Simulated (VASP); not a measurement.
Pb, 4 atoms in the cell. The cell holds a slab with vacuum, 4 atoms: a = 3.493 Å, b = 3.493 Å, c = 29.589 Å, α = 90.00°, β = 90.00°, γ = 90.00°. 

* Program: VASP 6.6.1
* Task: single point
* Functional: PBE
* Potentials or basis: VASP PAW PBE potentials, release 64 (Pb_d)
* Cutoff: 400 eV
* k mesh: 7 × 7 × 1
* Occupations: gaussian, width 0.1 eV
* Spin: no spin polarisation
* Dipole correction: yes
* Further INCAR settings: ALGO = Normal; EDIFF = 1e-06; NBANDS = 36; NELMDL = -8

Potentials or basis: VASP PAW PBE potentials, release 64 (Pb_d).

The run is started by

```bash
$ cat potpaw_PBE.64/Pb_d/POTCAR > POTCAR
$ mpirun -np 1 vasp_std > vasp.out
```

Hardware: 1 thread of Intel Xeon 8481C, on a shared host.

Q: Estimate the wall time of this run.

A: Wall time 2.7 min on 1 thread of Intel Xeon 8481C (shared host), peak memory 0.33 GiB. Counts: scf iterations 26, k points 10.
